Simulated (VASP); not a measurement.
# Al2O3 in VASP: notebook

The runs below take Al2O3 through single point, relaxation of cell and atoms, with PBE.

Everything below comes from runs of VASP 6.6.1. Logs are shortened: lines on timing, memory, paths and dates and some standing lists are left out, and cuts for length are marked.

## (1) The cell of the first run

The typed cell holds 10 atoms: a = 3.054 Å, b = 3.539 Å, c = 9.093 Å, α = 90.00°, β = 90.00°, γ = 90.00°.

## (2) Single point, PBE

File INCAR:

```
ALGO     = Normal         # electronic algorithm
EDIFF    = 1E-6           # SCF threshold, eV
ENCUT    = 520            # plane-wave cutoff, eV
GGA      = PE             # functional
ISIF     = 2              # what is computed and relaxed
ISMEAR   = 0              # smearing method
LASPH    = True           # aspherical terms in the spheres
LCHARG   = False          # write CHGCAR
LREAL    = False          # projectors in reciprocal space
LWAVE    = False          # write WAVECAR
NBANDS   = 35             # bands
NELM     = 100            # most SCF steps
PREC     = Accurate       # precision mode
SIGMA    = 0.02           # smearing width, eV
```

File KPOINTS:

```
k-points
0
Gamma
  8 6 4
```

File POSCAR:

```
Al2O3
1.0
    3.0540296126     -0.0000030676      0.0000167551
   -0.0000037014      3.5394194448     -0.0000463093
    0.0000388660     -0.0000768834      9.0933827690
Al O
4 6
Direct
    0.2431288556      0.7618181690      0.8716645917
    1.2431462027      0.7618065185      0.3059695924
   -0.2568630308      0.5123018637      0.5888207667
    0.7431497579      0.2589822794      0.0888377488
    0.7431432463      0.7500961347      0.4081619554
    0.7431454402      0.7588170484      0.0888579567
    0.2431362831      0.2866107378      0.5888308946
   -0.2568673118      0.7500942389      0.7694947707
    0.2431335610      0.2580947596      0.9469185699
    0.2431469957      0.2580782502      0.2307431532
```

Potentials or basis: VASP PAW PBE potentials, release 64 (Al, O).

The run is started by

```bash
$ cat potpaw_PBE.64/Al/POTCAR potpaw_PBE.64/O/POTCAR > POTCAR
$ mpirun -np 1 vasp_std > vasp.out
```

OUTCAR:

```text
EDIFF = 1E-6
   ENCUT = 520
   GGA = PE
   ISIF = 2
   ISMEAR = 0
   LASPH = True
   LREAL = False
   NELM = 100
   PREC = Accurate

 ion  position               nearest neighbor table
   1  0.243  0.762  0.872-   8 1.79   8 1.79   9 1.89   9 1.91   6 2.50   6 2.50   4 3.05   4 3.05
                             4 3.07   4 3.07   3 3.12   3 3.12
   2  0.243  0.762  0.306-   5 1.79   5 1.79  10 1.89  10 1.91   6 2.50   6 2.50   4 3.05   4 3.05
                             4 3.07   4 3.07   3 3.12   3 3.12
   3  0.743  0.512  0.589-   7 1.72   7 1.72   5 1.85   8 1.85   1 3.12   1 3.12   2 3.12   2 3.12

   4  0.743  0.259  0.089-   6 1.77   6 1.77  10 2.00  10 2.00   9 2.00   9 2.00   2 3.05   2 3.05
                             1 3.05   1 3.05   2 3.07   2 3.07   1 3.07   1 3.07
   5  0.743  0.750  0.408-   2 1.79   2 1.79   3 1.85
   6  0.743  0.759  0.089-   4 1.77   4 1.77   2 2.50   2 2.50   1 2.50   1 2.50
   7  0.243  0.287  0.589-   3 1.72   3 1.72
   8  0.743  0.750  0.769-   1 1.79   1 1.79   3 1.85
   9  0.243  0.258  0.947-   1 1.89   1 1.91   4 2.00   4 2.00
  10  0.243  0.258  0.231-   2 1.89   2 1.91   4 2.00   4 2.00

  LATTYP: Found a simple monoclinic cell.
 ALAT       =     3.5394194451
 B/A-ratio  =     0.8628617376
 C/A-ratio  =     2.7569080474
 COS(beta)  =    -0.3627051197

  Lattice vectors:

 A1 = (  -0.0000037014,   3.5394194448,  -0.0000463093)
 A2 = (   3.0540296126,  -0.0000030676,   0.0000167551)
 A3 = (  -0.0000351646,  -3.5393425614,  -9.0933364597)

Analysis of symmetry for initial positions (statically):
=====================================================================
 Subroutine PRICEL returns:
 Original cell was already a primitive cell.

 Routine SETGRP: Setting up the symmetry group for a
 simple monoclinic supercell.

 Subroutine GETGRP returns: Found  1 space group operations
 (whereof  1 operations were pure point group operations)
 out of a pool of  4 trial point group operations.

The static configuration has the point symmetry C_1 .

Analysis of symmetry for dynamics (positions and initial velocities):
=====================================================================
 Subroutine PRICEL returns:
 Original cell was already a primitive cell.

 Routine SETGRP: Setting up the symmetry group for a
 simple monoclinic supercell.

 Subroutine GETGRP returns: Found  1 space group operations
 (whereof  1 operations were pure point group operations)
 out of a pool of  4 trial point group operations.

The dynamic configuration has the point symmetry C_1 .

 Subroutine INISYM returns: Found  1 space group operations
 (whereof  1 operations are pure point group operations),
 and found     1 'primitive' translations

----------------------------------------------------------------------------------------

                                     Primitive cell

  volume of cell :      98.2948

  direct lattice vectors                    reciprocal lattice vectors
     3.054029613 -0.000003068  0.000016755     0.327436249  0.000000342 -0.000001399
    -0.000003701  3.539419445 -0.000046309     0.000000284  0.282532211  0.000002389
     0.000038866 -0.000076883  9.093382769    -0.000000603  0.000001439  0.109970077

  length of vectors
     3.054029613  3.539419445  9.093382769     0.327436249  0.282532211  0.109970077

  position of ions in fractional coordinates (direct lattice)
     0.243128856  0.761818169  0.871664592
     0.243146203  0.761806519  0.305969592
     0.743136969  0.512301864  0.588820767
     0.743149758  0.258982279  0.088837749
     0.743143246  0.750096135  0.408161955
     0.743145440  0.758817048  0.088857957
     0.243136283  0.286610738  0.588830895
     0.743132688  0.750094239  0.769494771
     0.243133561  0.258094760  0.946918570
     0.243146996  0.258078250  0.230743153

  ion indices of the primitive-cell ions
   primitive index   ion index
                 1           1
                 2           2
                 3           3
                 4           4
                 5           5
                 6           6
                 7           7
                 8           8
                 9           9
                10          10

----------------------------------------------------------------------------------------

 KPOINTS: k-points

Automatic generation of k-mesh.
 Grid dimensions read from file:
 generate k-points for:    8    6    4

 Generating k-lattice:

  Cartesian coordinates                     Fractional coordinates (reciprocal lattice)
     0.040929531  0.000000043 -0.000000175     0.125000000  0.000000000 -0.000000000
     0.000000047  0.047088702  0.000000398     0.000000000  0.166666667  0.000000000
    -0.000000151  0.000000360  0.027492519     0.000000000  0.000000000  0.250000000

  Length of vectors
     0.040929531  0.047088702  0.027492519

  Shift w.r.t. Gamma in fractional coordinates (k-lattice)
     0.000000000  0.000000000  0.000000000

 Subroutine IBZKPT returns following result:
 ===========================================

 Found    100 irreducible k-points:

 Following reciprocal coordinates:
            Coordinates               Weight
  0.000000  0.000000  0.000000      1.000000
  0.125000 -0.000000 -0.000000      2.000000
  0.250000 -0.000000 -0.000000      2.000000
  0.375000 -0.000000  0.000000      2.000000
  0.500000 -0.000000 -0.000000      1.000000
  0.000000  0.166667  0.000000      2.000000
[... 16 lines left out ...]
  0.125000  0.500000  0.000000      2.000000
  0.250000  0.500000  0.000000      2.000000
 [... further k-points ...]
   k-points           NKPTS =    100   k-points in BZ     NKDIM =    100   number of bands    NBANDS=     35
   number of dos      NEDOS =    301   number of ions     NIONS =     10
   total plane-waves  NPLWV =  47040
   dimension x,y,z NGX =    24 NGY =   28 NGZ =   70
   dimension x,y,z NGXF=    48 NGYF=   56 NGZF=  140
   ions per type =               4   6
   NGX,Y,Z   is equivalent  to a cutoff of  13.06, 13.15, 12.80 a.u.
   NGXF,Y,Z  is equivalent  to a cutoff of  26.13, 26.30, 25.59 a.u.
 SYSTEM =  unknown system
   PREC   = accura    normal or accurate (medium, high low for compatibility)
   ISTART =      0    job   : 0-new  1-cont  2-samecut
   ICHARG =      2    charge: 1-file 2-atom 10-const
   ISPIN  =      1    spin polarized calculation?
   LNONCOLLINEAR =      F non collinear calculations
   LSORBIT =      F    spin-orbit coupling
   LASPH  =      T    aspherical Exc in radial PAW
   ENCUT  =  520.0 eV  38.22 Ry    6.18 a.u.   5.68  6.58 16.91*2*pi/ulx,y,z
   NELM   =    100;   NELMIN=  2; NELMDL= -5     # of ELM steps
   EDIFF  = 0.1E-05   stopping-criterion for ELM
   LREAL  =      F    real-space projection
   EDIFFG = 0.1E-04   stopping-criterion for IOM
   NSW    =      0    number of steps for IOM
   IBRION =     -1    ionic relax: 0-MD 1-quasi-New 2-CG
   NFREE  =      0    steps in history (QN), initial steepest desc. (CG)
   ISIF   =      2    stress and relaxation
   ISYM   =      2    0-nonsym 1-usesym 2-fastsym
   POTIM  = 0.5000    time-step for ionic-motion
   TEBEG  =    0.0;   TEEND  =   0.0 temperature during run
   PSTRESS=    0.0 pullay stress
   NELECT =      48.0000    total number of electrons
   NUPDOWN=      -1.0000    fix difference up-down
   EMIN   =  10.00;   EMAX   =-10.00  energy-range for DOS
   EFERMI =   0.00;   METHOD = LEGACY
   ISMEAR =     0;   SIGMA  =   0.02  broadening in eV -4-tet -1-fermi 0-gaus
   EFERMI_NEDOS =   21; number of points for ismear=-14 and -15
   IALGO  =     38    algorithm
   IMIX   =      4    mixing-type and parameters
     AMIX     =   0.40;   BMIX     =  1.00
     AMIX_MAG =   1.60;   BMIX_MAG =  1.00
  volume/ion in A,a.u.               =       9.83        66.33
  Fermi-wavevector in a.u.,A,eV,Ry     =   1.289174  2.436186 22.612482  1.661971
  Thomas-Fermi vector in A             =   2.421083
   LORBIT       =      0    0 simple, 1 ext, 2 COOP (PROOUT), +10 PAW based schemes
   GGA     = PE    functional components
   LHFCALC =     F    Hartree Fock is set to
   AEXX    =    0.0000 exact exchange contribution
   IVDW    =     0    specifies the selected vdW correction
   LEPSILON=     F    determine dielectric tensor
   LRPA    =     F    only Hartree local field effects (RPA)
 non-spin polarized calculation
 Gauss-broadening in eV      SIGMA  =   0.02
  energy-cutoff  :      520.00
  volume of cell :       98.29
 maximum number of plane-waves:      2683
 NGX is ok and might be reduce to    24
   NGX = 11   NGY = 13   NGZ = 33

 number of electron      47.9999987 magnetization

 Free energy of the ion-electron system (eV)
  ---------------------------------------------------
  ext. energy  EPLUGINS =         0.00000000
  ---------------------------------------------------
  free energy    TOTEN  =       -73.64129725 eV

  energy without entropy =      -73.64129725  energy(sigma->0) =      -73.64129725

 E-fermi :   5.4967     XC(G=0): -10.8665

 val. band max:        5.3486057729   @ k =   0.0000   0.5000   0.5000
 cond. band min:       9.0030941525   @ k =   0.0000   0.0000   0.0000
 fundamental gap:      3.6544883796
 Fermi energy:         5.4966921606

 k-point     1 :       0.0000    0.0000    0.0000
  band No.  band energies     occupation
      1     -14.4232      2.00000
      2     -13.3034      2.00000
      3     -12.9045      2.00000
      4     -12.1386      2.00000
      5     -11.7335      2.00000
      6     -10.8890      2.00000
[... 27 lines left out ...]
     34      18.0809      0.00000
     35      18.5603      0.00000

 k-point     2 :       0.1250   -0.0000   -0.0000
  band No.  band energies     occupation
      1     -14.3021      2.00000
      2     -13.2183      2.00000
      3     -12.8296      2.00000
      4     -12.1294      2.00000
      5     -11.7876      2.00000
      6     -10.8672      2.00000
[... 27 lines left out ...]
     34      17.7414      0.00000
     35      18.0933      0.00000
[... 796 lines left out ...]
     34      16.7437      0.00000
     35      16.8643      0.00000

 k-point    24 :       0.2500    0.5000    0.0000
  band No.  band energies     occupation
      1     -13.0441      2.00000
      2     -12.7693      2.00000
      3     -12.4670      2.00000
      4     -12.4195      2.00000
      5     -12.3505      2.00000
      6     -10.8492      2.00000
[... 27 lines left out ...]
     34      16.4763      0.00000
     35      16.6793      0.00000

 [... further k-points ...]
[... 5 lines left out ...]
  --------------------------------------------------------------------------------------
  -------------------------------------------------------------------------------------
  Total        0.0648380     -0.1217240     -0.0990198      0.0000485      0.0019495     -0.0003488
  in kB        1.0568399     -1.9840661     -1.6139935      0.0007911      0.0317770     -0.0056846
  external PRESSURE =      -0.8470732 kB  Pullay stress =       0.0000000 kB

 VOLUME and BASIS-vectors are now :
 -----------------------------------------------------------------------------
  energy-cutoff  :      520.00
  volume of cell :       98.29
      direct lattice vectors                 reciprocal lattice vectors
     3.054029613 -0.000003068  0.000016755     0.327436249  0.000000342 -0.000001399
    -0.000003701  3.539419445 -0.000046309     0.000000284  0.282532211  0.000002389
     0.000038866 -0.000076883  9.093382769    -0.000000603  0.000001439  0.109970077

 POSITION                                       TOTAL-FORCE (eV/Angst)
 -----------------------------------------------------------------------------------
      0.74255      2.69633      7.92635        -0.000142      0.004066     -0.011258
      0.74258      2.69633      2.78227        -0.000196      0.004229      0.012292
      2.26958      1.81320      5.35436        -0.000206      0.030252     -0.000245
      2.26960      0.91664      0.80784        -0.000369      0.000038     -0.000109
      2.26959      2.65487      3.71155         0.000014     -0.011948      0.002645
      2.26959      2.68576      0.80800         0.000125     -0.001597     -0.000419
      0.74257      1.01439      5.35446         0.000277     -0.021928      0.000368
      2.26958      2.65484      6.99729         0.000091     -0.011832     -0.003155
      0.74257      0.91343      8.61069         0.000319      0.003881      0.008452
      0.74259      0.91343      2.09823         0.000086      0.004841     -0.008570
 -----------------------------------------------------------------------------------
    total drift:                                0.002016     -0.001250     -0.000257

  FREE ENERGIE OF THE ION-ELECTRON SYSTEM (eV)
  ---------------------------------------------------
  free  energy   TOTEN  =       -73.6412972514 eV

  energy  without entropy=      -73.6412972514  energy(sigma->0) =      -73.64129725
```

Wall time 6.1 min (1 thread of Intel Xeon Platinum 8259CL at 2.50GHz (Skylake/Cascade Lake), shared host); peak memory 0.36 GiB.

What came out:

```yaml
Free_energy: -73.6413 eV
Pressure: -0.1 GPa
Largest_force: 0.030 eV/Å
Band_gap_on_the_k_mesh: 3.65 eV (least direct gap 4.17 eV)
```

Forces on the atoms (eV/Å):
```
Al   0.000  0.004 -0.011
Al   0.000  0.004  0.012
Al   0.000  0.030  0.000
Al   0.000  0.000  0.000
O    0.000 -0.012  0.003
O    0.000 -0.002  0.000
O    0.000 -0.022  0.000
O    0.000 -0.012 -0.003
O    0.000  0.004  0.008
O    0.000  0.005 -0.009
```

## (3) Relaxation of cell and atoms, PBE

File INCAR:

```
PREC     = Accurate       # precision mode
ENCUT    = 600            # plane-wave cutoff, eV
EDIFF    = 1E-6           # SCF threshold, eV
ISMEAR   = 0              # smearing method
SIGMA    = 0.02           # smearing width, eV
LREAL    = False          # projectors in reciprocal space
LASPH    = True           # aspherical terms in the spheres
NELM     = 100            # most SCF steps
ALGO     = Normal         # electronic algorithm
ISIF     = 3              # what is computed and relaxed
LWAVE    = False          # write WAVECAR
LCHARG   = False          # write CHGCAR
GGA      = PE             # functional
IBRION   = 2              # ionic algorithm
NSW      = 70             # ionic steps
EDIFFG   = -0.02          # ionic threshold
```

File KPOINTS:

```
Automatic mesh
0
Gamma
  8 6 4
```

File POSCAR:

```
Al2O3
1.0
    3.0555526554     -0.0000024387      0.0000247245
   -0.0000029732      3.5404818185     -0.0000856097
    0.0000627194     -0.0001781268      9.0742242559
Al O
4 6
Direct
    0.2431221781      0.7621939027      0.8716222851
    1.2431476039      0.7622156579      0.3060125084
   -0.2568646399      0.5109064086      0.5888123481
    0.7431556698      0.2593974877      0.0888438213
    0.7431432672      0.7500918299      0.4082328475
    0.7431509110      0.7592264097      0.0888812225
    0.2431344870      0.2856684310      0.5888270675
   -0.2568718891      0.7500763418      0.7694091576
    0.2431306284      0.2584588049      0.9468847269
    0.2431517836      0.2584647259      0.2307740151
```

Potentials or basis: VASP PAW PBE potentials, release 64 (Al, O).

The run is started by

```bash
$ cat potpaw_PBE.64/Al/POTCAR potpaw_PBE.64/O/POTCAR > POTCAR
$ mpirun -np 1 vasp_std > vasp.out
```

Run time: 11 min. Hardware: 1 thread of Intel Xeon Platinum 8259CL at 2.50GHz (Skylake/Cascade Lake), shared host; peak memory 0.39 GiB.

Results (log left out):

| Property | Result |
| --- | --- |
| Free energy | -73.6610 eV |
| Relaxed volume | 9.80 Å³/atom |
| Relaxed cell | a = 3.054 Å, b = 3.536 Å, c = 9.076 Å, α = 90.00°, β = 90.00°, γ = 90.00° |
| Space group after relaxing (to 0.1 Å) | Pmm2 (No. 25) |
| Energy gained by relaxing | 0.0 meV/atom |
| Ionic steps | 4 |
| Pressure after relaxing | 0.0 GPa |
| Largest force after relaxing | 0.013 eV/Å |
| Band gap on the k mesh | 3.67 eV (least direct gap 4.19 eV) |

Forces in eV/Å, atoms in the order of the input:
```
Al   0.000  0.001 -0.012
Al   0.000  0.001  0.013
Al   0.000 -0.006  0.000
Al   0.000  0.002  0.000
O    0.000  0.000 -0.004
O    0.000  0.000 -0.001
O    0.000 -0.002  0.001
O    0.000  0.000  0.003
O    0.000  0.002  0.003
O    0.000  0.001 -0.004
```

Stress tensor (GPa, compression positive):
```
-0.02  0.00  0.00
 0.00 -0.01  0.00
 0.00  0.00  0.11
```

The path:
| step | energy change (eV) | largest force (eV/Å) | pressure (GPa) | volume (Å³) |
| --- | --- | --- | --- | --- |
| 1 | 0.0000 | 0.0239 | -0.25 | 98.17 |
| 2 | -0.0001 | 0.0289 | 0.20 | 97.95 |
| 3 | -0.0002 | 0.0246 | 0.08 | 98.01 |
| 4 | -0.0002 | 0.0134 | 0.03 | 98.03 |

Final structure:
```cif
data_structure
_symmetry_space_group_name_H-M 'P 1'
_symmetry_Int_Tables_number 1
_cell_length_a 3.0545
_cell_length_b 3.5361
_cell_length_c 9.0758
_cell_angle_alpha 90.001
_cell_angle_beta 89.999
_cell_angle_gamma 90.000
_cell_volume 98.03
loop_
_atom_site_label
_atom_site_type_symbol
_atom_site_fract_x
_atom_site_fract_y
_atom_site_fract_z
_atom_site_occupancy
Al1 Al 0.24312 0.76231 0.87153 1
Al2 Al 0.24315 0.76233 0.30609 1
Al3 Al 0.74314 0.51147 0.58881 1
Al4 Al 0.74314 0.25937 0.08884 1
O1 O 0.74315 0.74992 0.40827 1
O2 O 0.74315 0.75921 0.08887 1
O3 O 0.24313 0.28516 0.58883 1
O4 O 0.74313 0.74991 0.76939 1
O5 O 0.24314 0.25851 0.94684 1
O6 O 0.24315 0.25852 0.23083 1
```

Levels at points of the mesh, in eV from the valence-band top:
```
           k point  band 22  band 23  band 24  band 25  band 26  band 27
(0.00, 0.00, 0.00)    -0.91    -0.59    -0.52     3.67     6.36     6.82
(0.50, 0.00, 0.00)    -1.56    -0.83    -0.40     5.90     7.20     8.15
(0.00, 0.50, 0.00)    -1.59    -1.13    -0.01     7.18     7.46     7.61
(0.50, 0.50, 0.00)    -1.32    -1.19    -0.61     6.70     8.27     9.23
(0.00, 0.00, 0.50)    -0.93    -0.91    -0.59     4.43     5.12     7.04
(0.50, 0.00, 0.50)    -1.59    -0.83    -0.40     5.73     7.71     8.09
(0.00, 0.50, 0.50)    -1.59    -1.02     0.00     7.38     7.41     7.61
(0.50, 0.50, 0.50)    -1.43    -1.26    -0.75     7.52     8.11     9.01
```

A k mesh can miss the band edges. As with any semilocal functional, this PBE gap is likely too small.
